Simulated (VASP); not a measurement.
# In16O23 (a cell with a defect) in VASP: single point with PBEsol

Aim: the single point of In16O23 (a cell with a defect) with PBEsol.

Everything below comes from runs of VASP 6.6.1. Logs are shortened: lines on timing, memory, paths and dates and some standing lists are left out, and cuts for length are marked.

## (1) The cell of the first run

The cell holds a defect, 39 atoms: a = 8.800 Å, b = 8.800 Å, c = 8.800 Å, α = 109.47°, β = 109.47°, γ = 109.47°.

## (2) Single point, PBEsol

File INCAR:

```
SYSTEM = In16O23
PREC = Accurate ; ENCUT = 520
EDIFF = 1E-6 ; ISMEAR = -1
SIGMA = 0.05 ; LREAL = Auto
LASPH = .True. ; NELM = 120
ALGO = Normal ; ISIF = 2
LWAVE = .False. ; LCHARG = .False.
GGA = PS ; NBANDS = 198
NELECT = 344.0 ; ISYM = 0
GGA_COMPAT = .False.
```

File KPOINTS:

```
Automatic mesh
0
Gamma
  1 1 1
  0.25 0.25 0.25
```

File POSCAR:

```
In16O23
1.0
   -5.0807190000      5.0807190000      5.0807190000
    5.0807190000     -5.0807190000      5.0807190000
    5.0807190000      5.0807190000     -5.0807190000
In O
16 23
Direct
    0.4930420000      0.4739110000      0.4913220000
    0.2176790000      0.7122980000      0.4601540000
    0.7520050000      0.7827800000      0.0275670000
    0.4670630000      0.2493320000      0.7205600000
    0.0325640000      0.7509180000      0.7854550000
    0.7156320000      0.4683520000      0.2535710000
    0.8046020000      0.0556660000      0.7673920000
    0.7516500000      0.2792340000      0.5347370000
    0.5281650000      0.7431380000      0.2600940000
    0.2829360000      0.5330460000      0.7450820000
    0.4995390000      0.0029070000      0.9988630000
    0.9686260000      0.2521140000      0.2185330000
    0.0053310000      0.5041180000      0.0026380000
    0.2165870000      0.9661680000      0.2512600000
    0.9945220000      0.9998380000      0.4991000000
    0.2529660000      0.2188410000      0.9692300000
    0.7185200000      0.9823040000      0.9367720000
    0.7714820000      0.7283050000      0.2588350000
    0.5440080000      0.5342810000      0.7663120000
    0.9635810000      0.7302590000      0.9984610000
    0.2611550000      0.7734650000      0.7270890000
    0.7691300000      0.5424400000      0.5370210000
    0.9908840000      0.9575450000      0.7296100000
    0.7324950000      0.2695180000      0.7775640000
    0.4659860000      0.2176090000      0.4575680000
    0.4599200000      0.4771460000      0.2413540000
    0.2436300000      0.4757800000      0.4638030000
    0.9538230000      0.5008350000      0.2286660000
    0.2734600000      0.0103810000      0.0464240000
    0.7390620000      0.2240680000      0.2739060000
    0.7404760000      0.0135900000      0.4945190000
    0.2297520000      0.9663760000      0.5073450000
    0.0549100000      0.2819010000      0.0189140000
    0.2843090000      0.7379440000      0.2505910000
    0.4917990000      0.7650430000      0.0253390000
    0.5081080000      0.2415000000      0.9701790000
    0.2255360000      0.2721970000      0.7346100000
    0.0366440000      0.4910710000      0.7634460000
    0.0051400000      0.0473830000      0.2717090000
```

Potentials or basis: VASP PAW PBE potentials, release 64 (In_d, O).

The run is started by

```bash
$ cat potpaw_PBE.64/In_d/POTCAR potpaw_PBE.64/O/POTCAR > POTCAR
$ mpirun -np 1 vasp_std > vasp.out
```

OUTCAR:

```text
SYSTEM = In16O23
   PREC = Accurate
   ENCUT = 520
   EDIFF = 1E-6
   ISMEAR = -1
   LREAL = Auto
   LASPH = .True.
   NELM = 120
   ISIF = 2
   GGA = PS
   NELECT = 344.0
   ISYM = 0

 ion  position               nearest neighbor table
   1  0.493  0.474  0.491-  25 2.09  26 2.13  27 2.13  19 2.14  22 2.15   4 3.27   8 3.27   6 3.31
                            10 3.36   9 3.60  14 3.66   2 3.70  16 3.76  12 3.79   3 3.87   5 3.88
   2  0.218  0.712  0.460-  21 2.09  32 2.09  28 2.11  34 2.17  27 2.18  13 3.29  12 3.31  14 3.33
                            10 3.37   6 3.63  15 3.68   9 3.70   1 3.70   5 3.71   4 3.86  11 3.88
   3  0.752  0.783  0.028-  20 2.14  19 2.14  18 2.21  17 2.22  35 2.24  39 2.24   9 3.30  14 3.36
                            12 3.39  15 3.39  10 3.39  11 3.40   5 3.78  13 3.83   4 3.85   7 3.85
   4  0.467  0.249  0.721-  36 2.13  24 2.15  32 2.21  19 2.22  25 2.23  37 2.24   1 3.27  16 3.35
                            10 3.39  14 3.40  15 3.40   8 3.40  11 3.78   3 3.85   6 3.85   2 3.86
   5  0.033  0.751  0.785-  23 2.15  22 2.15  20 2.20  21 2.20  29 2.24  38 2.24  13 3.34  11 3.37
                            14 3.37  16 3.39  10 3.40   8 3.41   2 3.71   3 3.78   6 3.85  15 3.86
   6  0.716  0.468  0.254-  28 2.11  18 2.15  36 2.18  22 2.19  26 2.25  30 2.29   1 3.31   9 3.35
                            16 3.35  11 3.36  12 3.40   8 3.40   2 3.63  15 3.83   5 3.85   4 3.85
   7  0.805  0.056  0.767-  17 2.07  31 2.14  33 2.15  23 2.16  24 2.16  13 3.23  16 3.26  12 3.28
                             8 3.31  15 3.32   9 3.68   3 3.85   5 3.86   4 3.86  11 3.88
   8  0.752  0.279  0.535-  30 2.14  25 2.19  38 2.20  31 2.21  24 2.23  22 2.26   1 3.27   7 3.31
                            13 3.37   6 3.40   4 3.40   5 3.41  15 3.76  10 3.85  12 3.85  11 3.85
   9  0.528  0.743  0.260-  35 2.07  34 2.10  31 2.15  26 2.15  18 2.19   3 3.30   6 3.35  15 3.36
                             1 3.60   7 3.68   2 3.70  10 3.72  11 3.75  13 3.76  16 3.77  14 3.86
  10  0.283  0.533  0.745-  37 2.14  38 2.14  35 2.18  27 2.23  19 2.24  21 2.24   1 3.36   2 3.37
                            11 3.39   4 3.39   3 3.39   5 3.40   9 3.72  12 3.81  15 3.84   8 3.85
  11  0.500  0.003  0.999-  35 2.16  36 2.18  29 2.18  21 2.19  30 2.19  17 2.22  16 3.33   6 3.36
                             5 3.37  12 3.38  10 3.39   3 3.40   9 3.75   4 3.78   8 3.85  14 3.86
  12  0.969  0.252  0.219-  39 2.10  30 2.19  33 2.19  28 2.21  27 2.21  17 2.36   7 3.28   2 3.31
                            13 3.37  11 3.38   3 3.39   6 3.40   1 3.79  10 3.81  15 3.83   8 3.85
  13  0.005  0.504  0.003-  20 2.15  33 2.18  24 2.18  38 2.18  28 2.19  34 2.26   7 3.23   2 3.29
                            14 3.33   5 3.34   8 3.37  12 3.37   9 3.76   3 3.83  16 3.84  10 3.85
  14  0.217  0.966  0.251-  25 2.11  29 2.14  20 2.18  32 2.22  39 2.24  34 2.28  13 3.33   2 3.33
                             3 3.36   5 3.37  15 3.39   4 3.40   1 3.66  11 3.86  12 3.86   8 3.86
  15  0.995  1.000  0.499-  32 2.17  18 2.18  23 2.19  37 2.19  39 2.20  31 2.27   7 3.32   9 3.36
                            14 3.39  16 3.39   3 3.39   4 3.40   2 3.68   8 3.76   6 3.83  12 3.83
  16  0.253  0.219  0.969-  33 2.13  36 2.18  29 2.20  26 2.22  37 2.22  23 2.25   7 3.26  11 3.33
[... 22 lines left out ...]
  38  0.037  0.491  0.763-  10 2.14  13 2.18   8 2.20   5 2.24
  39  0.005  0.047  0.272-  12 2.10  15 2.20   3 2.24  14 2.24

IMPORTANT INFORMATION: All symmetrisations will be switched off!
[... 169 lines left out ...]
  Thomas-Fermi vector in A             =   2.542993
   LORBIT       =      0    0 simple, 1 ext, 2 COOP (PROOUT), +10 PAW based schemes
   GGA     = PS    functional components
   LHFCALC =     F    Hartree Fock is set to
   AEXX    =    0.0000 exact exchange contribution
   IVDW    =     0    specifies the selected vdW correction
   LEPSILON=     F    determine dielectric tensor
   LRPA    =     F    only Hartree local field effects (RPA)
 non-spin polarized calculation
  energy-cutoff  :      520.00
  volume of cell :      524.61
 maximum number of plane-waves:     14240
 NGX is ok and might be reduce to    70
   NGX = 33   NGY = 33   NGZ = 33

 number of electron     344.0000011 magnetization

 Free energy of the ion-electron system (eV)
  ---------------------------------------------------
  ext. energy  EPLUGINS =         0.00000000
  ---------------------------------------------------
  free energy    TOTEN  =      -244.10949626 eV

  energy without entropy =     -244.10949626  energy(sigma->0) =     -244.10949626

 E-fermi :   6.3640     XC(G=0): -11.0646

 val. band max:        5.0554679033   @ k =   0.2500   0.2500   0.2500
 cond. band min:       7.8734406325   @ k =   0.2500   0.2500   0.2500
 fundamental gap:      2.8179727292
 Fermi energy:         6.3639852491

 k-point     1 :       0.2500    0.2500    0.2500
  band No.  band energies     occupation
      1     -12.3306      2.00000
      2     -12.2845      2.00000
      3     -12.2522      2.00000
      4     -12.2394      2.00000
      5     -11.9672      2.00000
      6     -11.9183      2.00000
[... 176 lines left out ...]
    183      11.0196      0.00000
    184      11.0472      0.00000
 [bands above 184 left out]

------------------------ aborting loop because EDIFF is reached ----------------------------------------

  FORCE on cell =-STRESS in cart. coord.  units (eV):
  Direction    XX          YY          ZZ          XY          YZ          ZX
  --------------------------------------------------------------------------------------
  -------------------------------------------------------------------------------------
  Total      -19.9863346    -19.8796174    -19.9671003     -1.4519235     -0.0470724      0.4058577
  in kB      -61.0391134    -60.7131947    -60.9803709     -4.4342359     -0.1437610      1.2395066
  external PRESSURE =     -60.9108930 kB  Pullay stress =       0.0000000 kB

 VOLUME and BASIS-vectors are now :
 -----------------------------------------------------------------------------
  energy-cutoff  :      520.00
  volume of cell :      524.61
      direct lattice vectors                 reciprocal lattice vectors
    -5.080719000  5.080719000  5.080719000     0.000000000  0.098411268  0.098411268
     5.080719000 -5.080719000  5.080719000     0.098411268  0.000000000  0.098411268
     5.080719000  5.080719000 -5.080719000     0.098411268  0.098411268  0.000000000

 POSITION                                       TOTAL-FORCE (eV/Angst)
 -----------------------------------------------------------------------------------
      2.39907      2.59347      2.41655         0.006254     -0.001040      0.017327
      4.85093     -0.17511      2.38704         0.002973      0.021508     -0.003246
      0.29642     -0.01630      7.65775         0.006843     -0.014930     -0.013261
      2.55473      4.76719     -0.02116        -0.017273      0.001567      0.009135
      7.64043      0.34092     -0.01002         0.001394      0.006250      0.004050
      0.03196      2.54468      4.72717        -0.006715      0.010536      0.006376
[... 31 lines left out ...]
      6.18767      1.57004     -1.19768        -0.007860      0.002847      0.001270
      1.59510      1.16585     -1.11362         0.005468      0.007536      0.001309
 -----------------------------------------------------------------------------------
    total drift:                               -0.028554      0.010543      0.000595

  FREE ENERGIE OF THE ION-ELECTRON SYSTEM (eV)
  ---------------------------------------------------
  free  energy   TOTEN  =      -244.1094962631 eV

  energy  without entropy=     -244.1094962630  energy(sigma->0) =     -244.10949626
```

stdout:

```text
POSCAR found type information on POSCAR InO
 POSCAR found :  2 types and      39 ions
 scaLAPACK will be used
 -----------------------------------------------------------------------------
|                                                                             |
|                                                                             |
|     You enforced a specific xc type in the INCAR file but a different       |
|     I HOPE YOU KNOW WHAT YOU ARE DOING!                                     |
|                                                                             |
 -----------------------------------------------------------------------------

 LDA part: xc-table for (Slater+PW92), standard interpolation
 POSCAR, INCAR and KPOINTS ok, starting setup
 FFT: planning ... GRIDC
 FFT: planning ... GRID_SOFT
 FFT: planning ... GRID
 WAVECAR not read
 entering main loop
 the old and the new charge density differ
 old charge density:   346.00000 new  344.00000
    0.414E+01
```

Run time: 7.7 min. Hardware: 1 thread of Oxide Virtual Turin-like, shared host; peak memory 0.65 GiB.

Results:

```yaml
Free_energy: -244.1095 eV
Largest_force: 0.036 eV/Å
```

Forces on the atoms (eV/Å):
```
In   0.006 -0.001  0.017
In   0.003  0.022 -0.003
In   0.007 -0.015 -0.013
In  -0.017  0.002  0.009
In   0.001  0.006  0.004
In  -0.007  0.011  0.006
In  -0.016 -0.020 -0.011
In  -0.003 -0.003  0.000
In   0.014  0.003 -0.015
In   0.012 -0.005  0.006
In   0.001  0.001  0.001
In  -0.016 -0.002 -0.007
In   0.011  0.015  0.005
In  -0.004  0.002  0.004
In   0.000 -0.002 -0.004
In   0.010 -0.018 -0.010
O   -0.001 -0.004 -0.017
O   -0.010  0.008  0.005
O    0.003  0.004  0.006
O   -0.002 -0.008 -0.004
O    0.005  0.001  0.006
O    0.008 -0.001  0.012
O   -0.009 -0.003 -0.008
O    0.007 -0.009 -0.010
O   -0.018  0.009 -0.012
O    0.001 -0.009 -0.005
O   -0.002  0.002  0.002
O   -0.007 -0.016 -0.004
O    0.005  0.002  0.000
O   -0.001  0.006 -0.005
O   -0.004 -0.008  0.002
O    0.008  0.010  0.006
O    0.019  0.024  0.019
O   -0.004 -0.001  0.005
O   -0.002 -0.012  0.005
O   -0.002  0.003  0.008
O    0.006 -0.004 -0.004
O   -0.008  0.003  0.001
O    0.005  0.008  0.001
```

Levels at points of the mesh, in eV from the Fermi level:
| k point | band 170 | band 171 | band 172 | band 173 | band 174 | band 175 |
| --- | --- | --- | --- | --- | --- | --- |
| (0.25, 0.25, 0.25) | -1.35 | -1.34 | -1.31 | 1.51 | 2.18 | 2.29 |

Caveat: the k points lie up to 0.87 Å⁻¹ apart, too coarse for converged energies, forces and pressures; the cell carries a net charge on a neutralising background, which shifts energy and pressure; the cell is charged against a uniform background, so pressure and absolute levels hang on convention; the PAW data sets were made with another functional, which shifts forces and pressure a little; spin-orbit coupling is left out, which moves the levels of the heavy elements.
